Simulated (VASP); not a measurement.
# ScAl (Fm-3m) in VASP: a series of runs, part 2 of 2

VASP 6.6.1.

## (3) Single point, PBE

Contents of INCAR:

```
PREC     = Accurate       # precision mode
ENCUT    = 500            # plane-wave cutoff, eV
EDIFF    = 1E-6           # SCF threshold, eV
ISMEAR   = 0              # smearing method
SIGMA    = 0.1            # smearing width, eV
LREAL    = F              # projectors in reciprocal space
LASPH    = T              # aspherical terms in the spheres
NELM     = 120            # most SCF steps
ALGO     = Normal         # electronic algorithm
ISIF     = 2              # what is computed and relaxed
LWAVE    = F              # write WAVECAR
LCHARG   = F              # write CHGCAR
GGA      = PE             # functional
NBANDS   = 14             # bands
GGA_COMPAT= F
```

Contents of KPOINTS:

```
regular mesh
0
Gamma
  18 18 18
```

Contents of POSCAR:

```
ScAl
1.0
    0.0000000000      2.8292918126      2.8292918126
    2.8292918126      0.0000000000      2.8292918126
    2.8292918126      2.8292918126      0.0000000000
Sc Al
1 1
Direct
    0.0000000000      0.0000000000      0.0000000000
    0.5000000000      0.5000000000      0.5000000000
```

Potentials or basis: VASP PAW PBE potentials, release 64 (Sc_sv, Al).

Run with:

```
$ cat potpaw_PBE.64/Sc_sv/POTCAR potpaw_PBE.64/Al/POTCAR > POTCAR
$ mpirun -np 1 vasp_std > vasp.out
```

OUTCAR:

```text
PREC = Accurate
   ENCUT = 500
   EDIFF = 1E-6
   ISMEAR = 0
   LREAL = F
   LASPH = T
   NELM = 120
   ISIF = 2
   GGA = PE

 ion  position               nearest neighbor table
   1  0.000  0.000  0.000-   2 2.83   2 2.83   2 2.83   2 2.83   2 2.83   2 2.83
   2  0.500  0.500  0.500-   1 2.83   1 2.83   1 2.83   1 2.83   1 2.83   1 2.83

  LATTYP: Found a face centered cubic cell.
 ALAT       =     5.6585836252

  Lattice vectors:

 A1 = (   0.0000000000,   2.8292918126,   2.8292918126)
 A2 = (   2.8292918126,   0.0000000000,   2.8292918126)
 A3 = (   2.8292918126,   2.8292918126,   0.0000000000)

Analysis of symmetry for initial positions (statically):
=====================================================================
 Subroutine PRICEL returns:
 Original cell was already a primitive cell.

 Routine SETGRP: Setting up the symmetry group for a
 face centered cubic supercell.

 Subroutine GETGRP returns: Found 48 space group operations
 (whereof 48 operations were pure point group operations)
 out of a pool of 48 trial point group operations.

The static configuration has the point symmetry O_h .

Analysis of symmetry for dynamics (positions and initial velocities):
=====================================================================
 Subroutine PRICEL returns:
 Original cell was already a primitive cell.

 Routine SETGRP: Setting up the symmetry group for a
 face centered cubic supercell.

 Subroutine GETGRP returns: Found 48 space group operations
 (whereof 48 operations were pure point group operations)
 out of a pool of 48 trial point group operations.

The dynamic configuration has the point symmetry O_h .

 Subroutine INISYM returns: Found 48 space group operations
 (whereof 48 operations are pure point group operations),
 and found     1 'primitive' translations

----------------------------------------------------------------------------------------

                                     Primitive cell

  volume of cell :      45.2964

  direct lattice vectors                    reciprocal lattice vectors
[... 119 lines left out ...]
 Gauss-broadening in eV      SIGMA  =   0.10
  energy-cutoff  :      500.00
  volume of cell :       45.30
 maximum number of plane-waves:      1177
 NGX is ok and might be reduce to    30
   NGX = 15   NGY = 15   NGZ = 15

 number of electron      13.9999999 magnetization

 Free energy of the ion-electron system (eV)
  ---------------------------------------------------
  ext. energy  EPLUGINS =         0.00000000
  ---------------------------------------------------
  free energy    TOTEN  =        -9.74246714 eV

  energy without entropy =       -9.72263026  energy(sigma->0) =       -9.73254870

 E-fermi :   4.2806     XC(G=0):  -9.6046

 val. band max:        4.2758401027   @ k =  -0.3333   0.3333   0.1111
 cond. band min:       4.2825119562   @ k =  -0.3333   0.1667   0.0556
 fundamental gap:      0.0066718535
 Fermi energy:         4.2805951560

 k-point     1 :       0.0000    0.0000    0.0000
  band No.  band energies     occupation
      1     -45.1184      2.00000
      2     -23.7439      2.00000
      3     -23.7439      2.00000
      4     -23.7439      2.00000
      5      -3.0049      2.00000
      6       5.3303      0.00000
      7       5.3303      0.00000
      8       5.3303      0.00000
      9       5.7119      0.00000
     10       5.7119      0.00000
     11       8.6335      0.00000
     12       8.6335      0.00000
     13       8.6335      0.00000
     14      12.8944      0.00000
[... 377 lines left out ...]
      1     -45.1164      2.00000
      2     -23.7710      2.00000
      3     -23.7495      2.00000
      4     -23.7471      2.00000
      5      -2.1340      2.00000
      6       3.8043      2.00000
      7       4.6827      0.00000
      8       4.7194      0.00000
      9       5.8707      0.00000
     10       6.0753      0.00000
     11       7.6257      0.00000
     12       9.4734      0.00000
     13      10.4367      0.00000
     14      11.5800      0.00000

 [... further k-points ...]

------------------------ aborting loop because EDIFF is reached ----------------------------------------

  FORCE on cell =-STRESS in cart. coord.  units (eV):
  Direction    XX          YY          ZZ          XY          YZ          ZX
  --------------------------------------------------------------------------------------
  -------------------------------------------------------------------------------------
  Total        0.0168504      0.0168504      0.0168504      0.0000000     -0.0000000      0.0000000
  in kB        0.5960144      0.5960144      0.5960144      0.0000000     -0.0000000      0.0000000
  external PRESSURE =       0.5960144 kB  Pullay stress =       0.0000000 kB

 VOLUME and BASIS-vectors are now :
 -----------------------------------------------------------------------------
  energy-cutoff  :      500.00
  volume of cell :       45.30
      direct lattice vectors                 reciprocal lattice vectors
     0.000000000  2.829291813  2.829291813    -0.176722669  0.176722669  0.176722669
     2.829291813  0.000000000  2.829291813     0.176722669 -0.176722669  0.176722669
     2.829291813  2.829291813  0.000000000     0.176722669  0.176722669 -0.176722669

 POSITION                                       TOTAL-FORCE (eV/Angst)
 -----------------------------------------------------------------------------------
      0.00000      0.00000      0.00000        -0.000000      0.000000      0.000000
      2.82929      2.82929      2.82929         0.000000     -0.000000      0.000000
 -----------------------------------------------------------------------------------
    total drift:                               -0.000000      0.000000      0.000000

  FREE ENERGIE OF THE ION-ELECTRON SYSTEM (eV)
  ---------------------------------------------------
  free  energy   TOTEN  =        -9.7424671353 eV

  energy  without entropy=       -9.7226302625  energy(sigma->0) =       -9.73254870
```

OSZICAR:

```text
N       E                     dE             d eps       ncg     rms          rms(c)
DAV:   1     0.828826799283E+02    0.82883E+02   -0.59405E+03  5468   0.908E+02
DAV:   2    -0.865853984975E+01   -0.91541E+02   -0.89086E+02  5484   0.283E+02
DAV:   3    -0.108719717690E+02   -0.22134E+01   -0.21453E+01  8170   0.498E+01
DAV:   4    -0.109280139867E+02   -0.56042E-01   -0.55920E-01  6676   0.675E+00
DAV:   5    -0.109296826750E+02   -0.16687E-02   -0.16685E-02  8074   0.105E+00    0.637E+00
DAV:   6    -0.978660599480E+01    0.11431E+01   -0.21584E+00  8670   0.196E+01    0.158E+00
DAV:   7    -0.975153608429E+01    0.35070E-01   -0.78551E-02  9010   0.268E+00    0.751E-01
DAV:   8    -0.974269672630E+01    0.88394E-02   -0.14171E-02  6762   0.140E+00    0.202E-01
DAV:   9    -0.974250609039E+01    0.19064E-03   -0.14561E-03  8778   0.543E-01    0.108E-01
DAV:  10    -0.974246936369E+01    0.36727E-04   -0.23528E-04  8642   0.198E-01    0.304E-02
DAV:  11    -0.974247542258E+01   -0.60589E-05   -0.60316E-05  8496   0.115E-01    0.202E-02
DAV:  12    -0.974246713223E+01    0.82903E-05   -0.17348E-05  8442   0.629E-02    0.377E-03
DAV:  13    -0.974246713525E+01   -0.30186E-08   -0.37532E-07  3162   0.734E-03
   1 F= -.97424671E+01 E0= -.97325487E+01  d E =-.198369E-01
```

Wall time 1.8 min (1 thread of Intel Xeon 8481C, shared host); peak memory 0.26 GiB.

What came out:

```yaml
Free_energy: -9.7425 eV
Pressure: 0.1 GPa
Band_gap_on_the_k_mesh: zero (bands 7 and 8 overlap by 1.61 eV)
```

## (4) Relaxation of cell and atoms, PBE

Contents of INCAR:

```
SYSTEM = ScAl
PREC     = Accurate       ! precision mode
ENCUT    = 500            ! plane-wave cutoff, eV
EDIFF    = 1E-7           ! SCF threshold, eV
ISMEAR   = 0              ! smearing method
SIGMA    = 0.1            ! smearing width, eV
LREAL    = .FALSE.        ! projectors in reciprocal space
LASPH    = .TRUE.         ! aspherical terms in the spheres
NELM     = 120            ! most SCF steps
ALGO     = Normal         ! electronic algorithm
ISIF     = 3              ! what is computed and relaxed
LWAVE    = .FALSE.        ! write WAVECAR
LCHARG   = .FALSE.        ! write CHGCAR
GGA      = PE             ! functional
IBRION   = 2              ! ionic algorithm
NSW      = 100            ! ionic steps
EDIFFG   = -0.01          ! ionic threshold
GGA_COMPAT= .FALSE.      
NELMIN   = 4
```

Contents of KPOINTS:

```
regular mesh
0
G
  18 18 18
  0 0 0
```

Contents of POSCAR:

```
ScAl
1.0
    0.0000000000      2.8308514316      2.8308514316
    2.8308514316      0.0000000000      2.8308514316
    2.8308514316      2.8308514316      0.0000000000
Sc Al
1 1
Direct
    0.0000000000      0.0000000000      0.0000000000
    0.5000000000      0.5000000000      0.5000000000
```

Run with:

```
$ cat potpaw_PBE.64/Sc_sv/POTCAR potpaw_PBE.64/Al/POTCAR > POTCAR
$ mpirun -np 1 vasp_std > vasp.out
```

Run time: 2.8 min. Hardware: 1 thread of Intel Xeon 8481C, shared host; peak memory 0.25 GiB.

The run converged. Its results:

```
Free energy             : -9.7425 eV
Pressure after relaxing : 0.0 GPa
Band gap on the k mesh  : zero (bands 7 and 8 overlap by 1.61 eV)
```

Final structure:
```
CELL_PARAMETERS angstrom
0.00000 2.83085 2.83085
2.83085 0.00000 2.83085
2.83085 2.83085 0.00000
ATOMIC_POSITIONS crystal
Sc 0.00000 0.00000 0.00000
Al 0.50000 0.50000 0.50000
```

Levels at points of the mesh, in eV from the Fermi level:
```csv
k point,band 3,band 4,band 5,band 6,band 7,band 8,band 9,band 10,band 11
"(0.00, 0.00, 0.00)",-28.03,-28.03,-7.28,1.05,1.05,1.05,1.43,1.43,4.35
"(0.50, 0.00, 0.00)",-28.04,-28.04,-4.41,-3.29,-0.14,-0.14,2.54,2.54,3.06
"(0.50, 0.50, 0.00)",-28.05,-28.05,-4.41,-2.00,-0.41,1.48,1.48,2.05,3.02
```

Caveat: the relaxation stopped at its first step, so nothing moved.

## (5) Single point, PBE

Contents of INCAR:

```
SYSTEM = ScAl
PREC = Accurate
ENCUT = 500
EDIFF = 1E-6
ISMEAR = 0
SIGMA = 0.1
LREAL = .FALSE.
LASPH = .TRUE.
NELM = 120
ALGO = Normal
ISIF = 2
LWAVE = .FALSE.
LCHARG = .FALSE.
GGA = PE
NBANDS = 14
GGA_COMPAT = .FALSE.
```

Contents of KPOINTS:

```
regular mesh
0
G
  6 6 6
  0 0 0
```

POSCAR is that of step 4.

Run with:

```
$ cat potpaw_PBE.64/Sc_sv/POTCAR potpaw_PBE.64/Al/POTCAR > POTCAR
$ mpirun -np 1 vasp_std > vasp.out
```

It took 12 s on 1 thread of Intel Xeon 8481C, shared host; peak memory 0.17 GiB.

It converged, with:

| Property | Result |
| --- | --- |
| Free energy | -9.7444 eV |
| Pressure | 0.0 GPa |
| Band gap on the k mesh | zero (bands 7 and 8 overlap by 1.26 eV) |

Levels at points of the mesh, in eV from the Fermi level:
```
           k point  band 3  band 4  band 5  band 6  band 7  band 8  band 9  band 10  band 11  band 12
(0.00, 0.00, 0.00)  -28.02  -28.02   -7.23    1.08    1.08    1.08    1.46     1.46     4.39     4.39
(0.50, 0.00, 0.00)  -28.03  -28.03   -4.36   -3.24   -0.10   -0.10    2.56     2.56     3.08     5.52
(0.50, 0.50, 0.00)  -28.04  -28.04   -4.37   -1.95   -0.37    1.53    1.53     2.07     2.89     2.89
```

## (6) The runs side by side

| task | spin | cell | k mesh | gap on the mesh (eV) | pressure (GPa) |
| --- | --- | --- | --- | --- | --- |
| single point | collinear | a = 4.003 Å, angles 60.0°, 2 atoms | 6 × 6 × 6 | none | 0.0 |
| single point | off | a = 4.001 Å, angles 60.0°, 2 atoms | 18 × 18 × 18 | none | 0.1 |
| relaxation of cell and atoms | off | relaxed from a = 4.003 Å, angles 60.0°, 2 atoms | 18 × 18 × 18 | none | 0.0 |
| single point | off | a = 4.003 Å, angles 60.0°, 2 atoms | 6 × 6 × 6 | none | 0.0 |

Alike in all rows: level PBE; potentials or basis VASP PAW PBE potentials, release 64 (Sc_sv, Al); cutoff (eV) 500; smearing gaussian 0.1 eV.

Caveats: the relaxation stopped at its first step, so nothing moved (at least some runs).

Absolute energies hang on the potentials; compare differences alone.

The gap in the log of VASP goes by the Fermi energy; the results here count the filled bands.